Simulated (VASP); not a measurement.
# HgTe (Pm) in VASP: a series of runs, part 2 of 2

VASP 6.6.1. The steps go on from the part before.

### Step 3. Single point, PBE (atom 1 (Hg) moved +0.160 Å along Cartesian [1 0 0])

The input, INCAR:

```
ALGO = Normal
EDIFF = 1E-6
ENCUT = 520
GGA = PE
ISIF = 2
ISMEAR = 0
LASPH = True
LCHARG = False
LREAL = False
LWAVE = False
NBANDS = 26
NELM = 80
PREC = Accurate
SIGMA = 0.15
```

The input, KPOINTS:

```
k-points
0
Gamma
  10 10 8
```

The input, POSCAR:

```
HgTe
1.0
    2.9664296394     -3.4783879297      0.0000000000
    2.9664296394      3.4783879297      0.0000000000
    0.0000000000      0.0000000000      5.8781768394
Hg Te
2 2
Direct
    0.3589129427      0.6950239509      0.7500000000
    0.6680555041      0.3319444959      0.2500000000
    0.7707545029      0.2292454971      0.7500000000
    0.2292454971      0.7707545029      0.2500000000
```

Potentials or basis: VASP PAW PBE potentials, release 64 (Hg, Te).

Launch:

```
$ cat potpaw_PBE.64/Hg/POTCAR potpaw_PBE.64/Te/POTCAR > POTCAR
$ mpirun -np 1 vasp_std > vasp.out
```

OUTCAR:

```text
EDIFF = 1E-6
   ENCUT = 520
   GGA = PE
   ISIF = 2
   ISMEAR = 0
   LASPH = True
   LREAL = False
   NELM = 80
   PREC = Accurate

 ion  position               nearest neighbor table
   1  0.359  0.695  0.750-   3 2.84   4 3.03   4 3.03   3 3.06   3 3.16   2 3.76   2 3.76
   2  0.668  0.332  0.250-   4 3.00   4 3.00   3 3.02   3 3.02   4 3.05   1 3.76   1 3.76
   3  0.771  0.229  0.750-   1 2.84   2 3.02   2 3.02   1 3.06   1 3.16
   4  0.229  0.771  0.250-   2 3.00   2 3.00   1 3.03   1 3.03   2 3.05

  LATTYP: Found a base centered orthorhombic cell.
 ALAT       =     5.9328592788
 B/A-ratio  =     1.1725839991
 C/A-ratio  =     0.9907831221

  Lattice vectors:

 A1 = (   2.9664296394,  -3.4783879297,   0.0000000000)
 A2 = (   2.9664296394,   3.4783879297,   0.0000000000)
 A3 = (   0.0000000000,   0.0000000000,   5.8781768394)

Analysis of symmetry for initial positions (statically):
=====================================================================
 Subroutine PRICEL returns:
 Original cell was already a primitive cell.

 Routine SETGRP: Setting up the symmetry group for a
 base centered orthorhombic supercell.

 Subroutine GETGRP returns: Found  2 space group operations
 (whereof  1 operations were pure point group operations)
 out of a pool of  8 trial point group operations.

The static configuration has the point symmetry C_1 .
 The point group associated with its full space group is C_1h.

Analysis of symmetry for dynamics (positions and initial velocities):
=====================================================================
 Subroutine PRICEL returns:
 Original cell was already a primitive cell.

 Routine SETGRP: Setting up the symmetry group for a
 base centered orthorhombic supercell.

 Subroutine GETGRP returns: Found  2 space group operations
 (whereof  1 operations were pure point group operations)
 out of a pool of  8 trial point group operations.

The dynamic configuration has the point symmetry C_1 .
 The point group associated with its full space group is C_1h.

 Subroutine INISYM returns: Found  2 space group operations
 (whereof  1 operations are pure point group operations),
 and found     1 'primitive' translations

----------------------------------------------------------------------------------------

                                     Primitive cell

  volume of cell :     121.3067

  direct lattice vectors                    reciprocal lattice vectors
     2.966429639 -3.478387930  0.000000000     0.168552793 -0.143744749  0.000000000
     2.966429639  3.478387930  0.000000000     0.168552793  0.143744749  0.000000000
     0.000000000  0.000000000  5.878176839     0.000000000  0.000000000  0.170120775

  length of vectors
     4.571530093  4.571530093  5.878176839     0.221523355  0.221523355  0.170120775

  position of ions in fractional coordinates (direct lattice)
     0.358912943  0.695023951  0.750000000
     0.668055504  0.331944496  0.250000000
     0.770754503  0.229245497  0.750000000
     0.229245497  0.770754503  0.250000000

  ion indices of the primitive-cell ions
   primitive index   ion index
                 1           1
                 2           2
                 3           3
                 4           4

[... 28 lines left out ...]
  0.000000  0.000000  0.000000      1.000000
  0.100000  0.000000  0.000000      2.000000
  0.000000  0.100000  0.000000      2.000000
  0.200000  0.000000  0.000000      2.000000
  0.000000  0.200000  0.000000      2.000000
  0.300000  0.000000  0.000000      2.000000
[... 16 lines left out ...]
 -0.300000  0.100000  0.000000      2.000000
  0.100000 -0.300000  0.000000      2.000000
 [... further k-points ...]
   k-points           NKPTS =    260   k-points in BZ     NKDIM =    260   number of bands    NBANDS=     26
   number of dos      NEDOS =    301   number of ions     NIONS =      4
   total plane-waves  NPLWV =  62208
   dimension x,y,z NGX =    36 NGY =   36 NGZ =   48
   dimension x,y,z NGXF=    72 NGYF=   72 NGZF=   96
   ions per type =               2   2
   NGX,Y,Z   is equivalent  to a cutoff of  13.09, 13.09, 13.58 a.u.
   NGXF,Y,Z  is equivalent  to a cutoff of  26.18, 26.18, 27.15 a.u.
 SYSTEM =  unknown system
   PREC   = accura    normal or accurate (medium, high low for compatibility)
   ISTART =      0    job   : 0-new  1-cont  2-samecut
   ICHARG =      2    charge: 1-file 2-atom 10-const
   ISPIN  =      1    spin polarized calculation?
   LNONCOLLINEAR =      F non collinear calculations
   LSORBIT =      F    spin-orbit coupling
   LASPH  =      T    aspherical Exc in radial PAW
   ENCUT  =  520.0 eV  38.22 Ry    6.18 a.u.   8.50  8.50 10.93*2*pi/ulx,y,z
   NELM   =     80;   NELMIN=  2; NELMDL= -5     # of ELM steps
   EDIFF  = 0.1E-05   stopping-criterion for ELM
   LREAL  =      F    real-space projection
   EDIFFG = 0.1E-04   stopping-criterion for IOM
   NSW    =      0    number of steps for IOM
   IBRION =     -1    ionic relax: 0-MD 1-quasi-New 2-CG
   NFREE  =      0    steps in history (QN), initial steepest desc. (CG)
   ISIF   =      2    stress and relaxation
   ISYM   =      2    0-nonsym 1-usesym 2-fastsym
   POTIM  = 0.5000    time-step for ionic-motion
   TEBEG  =    0.0;   TEEND  =   0.0 temperature during run
   PSTRESS=    0.0 pullay stress
   NELECT =      36.0000    total number of electrons
   NUPDOWN=      -1.0000    fix difference up-down
   EMIN   =  10.00;   EMAX   =-10.00  energy-range for DOS
   EFERMI =   0.00;   METHOD = LEGACY
   ISMEAR =     0;   SIGMA  =   0.15  broadening in eV -4-tet -1-fermi 0-gaus
   EFERMI_NEDOS =   21; number of points for ismear=-14 and -15
   IALGO  =     38    algorithm
   IMIX   =      4    mixing-type and parameters
     AMIX     =   0.40;   BMIX     =  1.00
     AMIX_MAG =   1.60;   BMIX_MAG =  1.00
  volume/ion in A,a.u.               =      30.33       204.65
  Fermi-wavevector in a.u.,A,eV,Ry     =   1.091979  2.063540 16.223819  1.192417
  Thomas-Fermi vector in A             =   2.228235
   LORBIT       =      0    0 simple, 1 ext, 2 COOP (PROOUT), +10 PAW based schemes
   GGA     = PE    functional components
   LHFCALC =     F    Hartree Fock is set to
   AEXX    =    0.0000 exact exchange contribution
   IVDW    =     0    specifies the selected vdW correction
   LEPSILON=     F    determine dielectric tensor
   LRPA    =     F    only Hartree local field effects (RPA)
 non-spin polarized calculation
 Gauss-broadening in eV      SIGMA  =   0.15
  energy-cutoff  :      520.00
  volume of cell :      121.31
 maximum number of plane-waves:      3294
 NGX is ok and might be reduce to    36
   NGX = 17   NGY = 17   NGZ = 21

 number of electron      36.0000000 magnetization

 Free energy of the ion-electron system (eV)
  ---------------------------------------------------
  ext. energy  EPLUGINS =         0.00000000
  ---------------------------------------------------
  free energy    TOTEN  =        -6.61468097 eV

  energy without entropy =       -6.59609985  energy(sigma->0) =       -6.60539041

 E-fermi :   3.7252     XC(G=0):  -9.5171

 val. band max:        3.7175944550   @ k =  -0.4000   0.3000   0.0000
 cond. band min:       3.7379665419   @ k =   0.3000  -0.4000  -0.1250
 fundamental gap:      0.0203720869
 Fermi energy:         3.7252376029

 k-point     1 :       0.0000    0.0000    0.0000
  band No.  band energies     occupation
      1      -8.0360      2.00000
      2      -7.0047      2.00000
      3      -3.0545      2.00000
      4      -2.9268      2.00000
      5      -2.9159      2.00000
      6      -2.9089      2.00000
[... 685 lines left out ...]
     25      10.4506      0.00000
     26      11.1288      0.00000

 [... further k-points ...]

------------------------ aborting loop because EDIFF is reached ----------------------------------------

  FORCE on cell =-STRESS in cart. coord.  units (eV):
  Direction    XX          YY          ZZ          XY          YZ          ZX
  --------------------------------------------------------------------------------------
  -------------------------------------------------------------------------------------
  Total        0.6551212      0.0024881      0.0932227      0.2019613      0.0000000      0.0000000
  in kB        8.6526179      0.0328624      1.2312536      2.6674356      0.0000000      0.0000000
  external PRESSURE =       3.3055780 kB  Pullay stress =       0.0000000 kB

 VOLUME and BASIS-vectors are now :
 -----------------------------------------------------------------------------
  energy-cutoff  :      520.00
  volume of cell :      121.31
      direct lattice vectors                 reciprocal lattice vectors
     2.966429639 -3.478387930  0.000000000     0.168552793 -0.143744749  0.000000000
     2.966429639  3.478387930  0.000000000     0.168552793  0.143744749  0.000000000
     0.000000000  0.000000000  5.878176839     0.000000000  0.000000000  0.170120775

 POSITION                                       TOTAL-FORCE (eV/Angst)
 -----------------------------------------------------------------------------------
      3.12643      1.16912      4.40863        -0.454997     -0.045540      0.000000
      2.96643     -1.16912      1.46954         0.000232      0.006151      0.000000
      2.96643     -1.88358      4.40863         0.488853      0.036001      0.000000
      2.96643      1.88358      1.46954        -0.034088      0.003387      0.000000
 -----------------------------------------------------------------------------------
    total drift:                               -0.000167     -0.000003      0.000000

  FREE ENERGIE OF THE ION-ELECTRON SYSTEM (eV)
  ---------------------------------------------------
  free  energy   TOTEN  =        -6.6146809651 eV

  energy  without entropy=       -6.5960998525  energy(sigma->0) =       -6.60539041
```

Run time: 7.1 min. Hardware: 1 thread of Intel Xeon Platinum 8488C (Sapphire Rapids), shared host; peak memory 0.77 GiB.

What came out:

```yaml
Free_energy: -6.6147 eV
Pressure: 0.3 GPa
Largest_force: 0.490 eV/Å
Band_gap_on_the_k_mesh: zero (band 18 reaches 4.24 eV, above the bottom of band 19 at 2.13 eV)
```

Forces on the atoms (eV/Å):
```
Hg  -0.455 -0.046  0.000
Hg   0.000  0.006  0.000
Te   0.489  0.036  0.000
Te  -0.034  0.003  0.000
```

Stress tensor (GPa, compression positive):
```
0.87 0.27 0.00
0.27 0.00 0.00
0.00 0.00 0.12
```

Caveat: the cell differs from its parent crystal (atom 1 (Hg) moved +0.160 Å along Cartesian [1 0 0]); spin-orbit coupling is left out, which moves the levels of the heavy elements.
